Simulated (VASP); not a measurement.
# V (Im-3m) in VASP: single point with r2SCAN

Aim: the single point of V with r2SCAN.

All numbers are computed with VASP 6.6.1; they aren't measurements. Logs are shortened: lines on timing, memory, paths and dates and some standing lists are left out, and cuts for length are marked.

### 1 The cell of the first run

Symmetry: Im-3m, No. 229, cubic system. Conventional cell: a = 2.984 Å, b = 2.984 Å, c = 2.984 Å, α = 90.00°, β = 90.00°, γ = 90.00°. V (site symmetry m-3m) has 14 V at 2.58 to 2.98 Å within 3.4 Å.

### 2 Single point, r2SCAN

File POSCAR:

```
V
1.0
   -1.4921253509      1.4921253509      1.4921253509
    1.4921253509     -1.4921253509      1.4921253509
    1.4921253509      1.4921253509     -1.4921253509
V
1
Direct
    0.0000000000      0.0000000000      0.0000000000
```

File INCAR.step1:

```
PREC = Accurate ; ENCUT = 550
ISMEAR = 0 ; SIGMA = 0.1
LREAL = False ; LASPH = True
NELM = 120 ; NBANDS = 12
GGA = PE ; ALGO = Normal
EDIFF = 1E-5 ; LWAVE = True
LCHARG = False ; GGA_COMPAT = False
```

File INCAR.step2:

```
PREC = Accurate ; ENCUT = 550
EDIFF = 1E-6 ; ISMEAR = 0
SIGMA = 0.1 ; LREAL = False
LASPH = True ; NELM = 120
ALGO = Normal ; ISIF = 2
LWAVE = False ; LCHARG = False
METAGGA = R2SCAN ; LMIXTAU = True
NBANDS = 12 ; ISTART = 1
GGA_COMPAT = False
```

File KPOINTS:

```
Automatic mesh
0
Gamma
  20 20 20
```

Potentials or basis: VASP PAW PBE potentials, release 64 (V_sv).

Command:

```console
cat potpaw_PBE.64/V_sv/POTCAR > POTCAR
cp INCAR.step1 INCAR
mpirun -np 1 vasp_std > vasp.out
cp INCAR.step2 INCAR
mpirun -np 1 vasp_std > vasp.out
```

OUTCAR:

```text
PREC = Accurate
   ENCUT = 550
   EDIFF = 1E-6
   ISMEAR = 0
   LREAL = False
   LASPH = True
   NELM = 120
   ISIF = 2
   METAGGA = R2SCAN
   ISTART = 1

 ion  position               nearest neighbor table
   1  0.000  0.000  0.000-

  LATTYP: Found a body centered cubic cell.
 ALAT       =     2.9842507018

  Lattice vectors:

 A1 = (  -1.4921253509,   1.4921253509,   1.4921253509)
 A2 = (   1.4921253509,  -1.4921253509,   1.4921253509)
 A3 = (   1.4921253509,   1.4921253509,  -1.4921253509)

Analysis of symmetry for initial positions (statically):
=====================================================================
 Subroutine PRICEL returns:
 Original cell was already a primitive cell.

 Routine SETGRP: Setting up the symmetry group for a
 body centered cubic supercell.

 Subroutine GETGRP returns: Found 48 space group operations
 (whereof 48 operations were pure point group operations)
 out of a pool of 48 trial point group operations.

The static configuration has the point symmetry O_h .

Analysis of symmetry for dynamics (positions and initial velocities):
=====================================================================
 Subroutine PRICEL returns:
 Original cell was already a primitive cell.

 Routine SETGRP: Setting up the symmetry group for a
 body centered cubic supercell.

 Subroutine GETGRP returns: Found 48 space group operations
 (whereof 48 operations were pure point group operations)
 out of a pool of 48 trial point group operations.

The dynamic configuration has the point symmetry O_h .

 Subroutine INISYM returns: Found 48 space group operations
 (whereof 48 operations are pure point group operations),
 and found     1 'primitive' translations

----------------------------------------------------------------------------------------

                                     Primitive cell

  volume of cell :      13.2885

  direct lattice vectors                    reciprocal lattice vectors
    -1.492125351  1.492125351  1.492125351     0.000000000  0.335092491  0.335092491
     1.492125351 -1.492125351  1.492125351     0.335092491  0.000000000  0.335092491
     1.492125351  1.492125351 -1.492125351     0.335092491  0.335092491  0.000000000

  length of vectors
     2.584436919  2.584436919  2.584436919     0.473892345  0.473892345  0.473892345

  position of ions in fractional coordinates (direct lattice)
     0.000000000  0.000000000  0.000000000

  ion indices of the primitive-cell ions
   primitive index   ion index
                 1           1

----------------------------------------------------------------------------------------

 KPOINTS: Automatic mesh

Automatic generation of k-mesh.
 Grid dimensions read from file:
 generate k-points for:   20   20   20

 Generating k-lattice:

  Cartesian coordinates                     Fractional coordinates (reciprocal lattice)
     0.000000000  0.016754625  0.016754625     0.050000000  0.000000000  0.000000000
     0.016754625  0.000000000  0.016754625     0.000000000  0.050000000  0.000000000
     0.016754625  0.016754625  0.000000000     0.000000000  0.000000000  0.050000000

  Length of vectors
     0.023694617  0.023694617  0.023694617

  Shift w.r.t. Gamma in fractional coordinates (k-lattice)
     0.000000000  0.000000000  0.000000000

 Subroutine IBZKPT returns following result:
 ===========================================

 Found    256 irreducible k-points:

 Following reciprocal coordinates:
            Coordinates               Weight
  0.000000  0.000000  0.000000      1.000000
  0.050000  0.000000  0.000000     12.000000
  0.100000  0.000000  0.000000     12.000000
  0.150000  0.000000  0.000000     12.000000
  0.200000  0.000000  0.000000     12.000000
  0.250000  0.000000  0.000000     12.000000
[... 16 lines left out ...]
  0.200000  0.100000  0.000000     48.000000
  0.250000  0.100000  0.000000     48.000000
 [... further k-points ...]
   k-points           NKPTS =    256   k-points in BZ     NKDIM =    256   number of bands    NBANDS=     12
   number of dos      NEDOS =    301   number of ions     NIONS =      1
   total plane-waves  NPLWV =   8000
   dimension x,y,z NGX =    20 NGY =   20 NGZ =   20
   dimension x,y,z NGXF=    40 NGYF=   40 NGZF=   40
   ions per type =               1
   NGX,Y,Z   is equivalent  to a cutoff of  12.87, 12.87, 12.87 a.u.
   NGXF,Y,Z  is equivalent  to a cutoff of  25.73, 25.73, 25.73 a.u.
 SYSTEM =  unknown system
   PREC   = accura    normal or accurate (medium, high low for compatibility)
   ISTART =      1    job   : 0-new  1-cont  2-samecut
   ICHARG =      0    charge: 1-file 2-atom 10-const
   ISPIN  =      1    spin polarized calculation?
   LNONCOLLINEAR =      F non collinear calculations
   LSORBIT =      F    spin-orbit coupling
   LASPH  =      T    aspherical Exc in radial PAW
   ENCUT  =  550.0 eV  40.42 Ry    6.36 a.u.   4.94  4.94  4.94*2*pi/ulx,y,z
   NELM   =    120;   NELMIN=  2; NELMDL=  0     # of ELM steps
   EDIFF  = 0.1E-05   stopping-criterion for ELM
   LREAL  =      F    real-space projection
   EDIFFG = 0.1E-04   stopping-criterion for IOM
   NSW    =      0    number of steps for IOM
   IBRION =     -1    ionic relax: 0-MD 1-quasi-New 2-CG
   NFREE  =      0    steps in history (QN), initial steepest desc. (CG)
   ISIF   =      2    stress and relaxation
   ISYM   =      2    0-nonsym 1-usesym 2-fastsym
   POTIM  = 0.5000    time-step for ionic-motion
   TEBEG  =    0.0;   TEEND  =   0.0 temperature during run
   PSTRESS=    0.0 pullay stress
   NELECT =      13.0000    total number of electrons
   NUPDOWN=      -1.0000    fix difference up-down
   EMIN   =  10.00;   EMAX   =-10.00  energy-range for DOS
   EFERMI =   0.00;   METHOD = LEGACY
   ISMEAR =     0;   SIGMA  =   0.10  broadening in eV -4-tet -1-fermi 0-gaus
   EFERMI_NEDOS =   21; number of points for ismear=-14 and -15
   IALGO  =     38    algorithm
   IMIX   =      4    mixing-type and parameters
     AMIX     =   0.40;   BMIX     =  1.00
     AMIX_MAG =   1.60;   BMIX_MAG =  1.00
  volume/ion in A,a.u.               =      13.29        89.68
  Fermi-wavevector in a.u.,A,eV,Ry     =   1.625164  3.071115 35.935156  2.641159
  Thomas-Fermi vector in A             =   2.718332
   LORBIT       =      0    0 simple, 1 ext, 2 COOP (PROOUT), +10 PAW based schemes
   METAGGA = R2SCAN    functional components
   LHFCALC =     F    Hartree Fock is set to
   AEXX    =    0.0000 exact exchange contribution
   IVDW    =     0    specifies the selected vdW correction
   LEPSILON=     F    determine dielectric tensor
   LRPA    =     F    only Hartree local field effects (RPA)
 non-spin polarized calculation
 Gauss-broadening in eV      SIGMA  =   0.10
  energy-cutoff  :      550.00
  volume of cell :       13.29
 maximum number of plane-waves:       403
   NGX =  9   NGY =  9   NGZ =  9

 number of electron      12.9999991 magnetization

 Free energy of the ion-electron system (eV)
  ---------------------------------------------------
  ext. energy  EPLUGINS =         0.00000000
  ---------------------------------------------------
  free energy    TOTEN  =       -14.13372768 eV

  energy without entropy =      -14.12561456  energy(sigma->0) =      -14.12967112

 E-fermi :   9.8312     XC(G=0): -14.1491

 val. band max:        9.8277694181   @ k =  -0.1500   0.2500   0.0500
 cond. band min:       9.8347867443   @ k =  -0.3500   0.4000   0.1500
 fundamental gap:      0.0070173263
 Fermi energy:         9.8311764142

 k-point     1 :       0.0000    0.0000    0.0000
  band No.  band energies     occupation
      1     -56.4711      2.00000
      2     -28.5988      2.00000
      3     -28.5988      2.00000
      4     -28.5988      2.00000
      5       2.7424      2.00000
      6      10.3189      0.00000
      7      10.3189      0.00000
      8      10.3189      0.00000
      9      12.5341      0.00000
     10      12.5341      0.00000
     11      31.1810      0.00000
     12      31.1810      0.00000

 k-point     2 :       0.0500    0.0000    0.0000
  band No.  band energies     occupation
      1     -56.4659      2.00000
      2     -28.6239      2.00000
      3     -28.6063      2.00000
      4     -28.5990      2.00000
      5       2.8500      2.00000
      6      10.2720      0.00000
      7      10.3085      0.00000
      8      10.3947      0.00000
      9      12.4784      0.00000
     10      12.5367      0.00000
     11      30.9937      0.00000
     12      31.1691      0.00000

 k-point     3 :       0.1000    0.0000    0.0000
  band No.  band energies     occupation
      1     -56.4506      2.00000
      2     -28.6963      2.00000
      3     -28.6281      2.00000
      4     -28.5995      2.00000
      5       3.1657      2.00000
      6      10.1380      0.00001
      7      10.2651      0.00000
      8      10.6182      0.00000
      9      12.3418      0.00000
     10      12.5460      0.00000
     11      30.4339      0.00000
     12      31.0693      0.00000

 k-point     4 :       0.1500    0.0000    0.0000
  band No.  band energies     occupation
      1     -56.4267      2.00000
      2     -28.8082      2.00000
      3     -28.6619      2.00000
      4     -28.6004      2.00000
      5       3.6670      2.00000
      6       9.9354      0.14047
      7      10.1609      0.00000
      8      10.9776      0.00000
      9      12.2018      0.00000
     10      12.5657      0.00000
     11      29.5049      0.00000
     12      30.7330      0.00000

 k-point     5 :       0.2000    0.0000    0.0000
  band No.  band energies     occupation
      1     -56.3965      2.00000
      2     -28.9473      2.00000
      3     -28.7043      2.00000
      4     -28.6016      2.00000
      5       4.3115      2.00000
      6       9.6902      1.95388
      7       9.9907      0.02404
      8      11.4530      0.00000
      9      12.1351      0.00000
     10      12.6001      0.00000
     11      28.2355      0.00000
     12      30.0884      0.00000
[... 228 lines left out ...]
      1     -56.4132      2.00000
      2     -28.8682      2.00000
      3     -28.6616      2.00000
      4     -28.6225      2.00000
      5       3.9575      2.00000
      6       9.8992      0.33618
      7       9.9783      0.03749
      8      11.2375      0.00000
      9      12.0803      0.00000
     10      12.6362      0.00000
     11      29.2168      0.00000
     12      30.2377      0.00000

 k-point    22 :       0.1500    0.1000   -0.0000
  band No.  band energies     occupation
      1     -56.3845      2.00000
      2     -28.9928      2.00000
      3     -28.7028      2.00000
      4     -28.6299      2.00000
      5       4.5863      2.00000
      6       9.6747      1.97309
      7       9.7806      1.52551
      8      11.7348      0.00000
      9      11.9973      0.00000
     10      12.7109      0.00000
     11      28.1752      0.00000
     12      29.3837      0.00000

 k-point    23 :       0.2000    0.1000    0.0000
  band No.  band energies     occupation
      1     -56.3524      2.00000
      2     -29.1271      2.00000
      3     -28.7546      2.00000
      4     -28.6338      2.00000
      5       5.2898      2.00000
      6       9.4131      2.00000
      7       9.6023      1.99879
      8      12.0046      0.00000
      9      12.3246      0.00000
     10      12.7921      0.00000
     11      26.7705      0.00000
     12      28.5172      0.00000

 k-point    24 :       0.2500    0.1000    0.0000
  band No.  band energies     occupation
      1     -56.3202      2.00000
      2     -29.2586      2.00000
      3     -28.8083      2.00000
      4     -28.6366      2.00000
      5       5.9533      2.00000
      6       9.1671      2.00000
      7       9.5312      1.99998
      8      12.1024      0.00000
      9      12.8178      0.00000
     10      13.0142      0.00000
     11      25.1583      0.00000
     12      27.7189      0.00000

 [... further k-points ...]

------------------------ aborting loop because EDIFF is reached ----------------------------------------

  FORCE on cell =-STRESS in cart. coord.  units (eV):
  Direction    XX          YY          ZZ          XY          YZ          ZX
  --------------------------------------------------------------------------------------
  -------------------------------------------------------------------------------------
  Total        0.0258735      0.0258735      0.0258735      0.0000000      0.0000000     -0.0000000
  in kB        3.1195306      3.1195306      3.1195306      0.0000000      0.0000000     -0.0000000
  external PRESSURE =       3.1195306 kB  Pullay stress =       0.0000000 kB

 VOLUME and BASIS-vectors are now :
 -----------------------------------------------------------------------------
  energy-cutoff  :      550.00
  volume of cell :       13.29
      direct lattice vectors                 reciprocal lattice vectors
    -1.492125351  1.492125351  1.492125351     0.000000000  0.335092491  0.335092491
     1.492125351 -1.492125351  1.492125351     0.335092491  0.000000000  0.335092491
     1.492125351  1.492125351 -1.492125351     0.335092491  0.335092491  0.000000000

 POSITION                                       TOTAL-FORCE (eV/Angst)
 -----------------------------------------------------------------------------------
      0.00000      0.00000      0.00000         0.000000     -0.000000     -0.000000
 -----------------------------------------------------------------------------------
    total drift:                                0.000000     -0.000000     -0.000000

  FREE ENERGIE OF THE ION-ELECTRON SYSTEM (eV)
  ---------------------------------------------------
  free  energy   TOTEN  =       -14.1337276772 eV

  energy  without entropy=      -14.1256145562  energy(sigma->0) =      -14.12967112
```

Wall time 2.1 min (1 thread of AMD EPYC (Zen 3), shared host); peak memory 0.13 GiB.

What came out:

```yaml
Free_energy: -14.1337 eV
Pressure: 0.3 GPa
Band_gap_on_the_k_mesh: zero (an odd number of electrons rules out a gap without spin polarisation)
```

Caveat: the PAW data sets were made with another functional, which shifts forces and pressure a little.
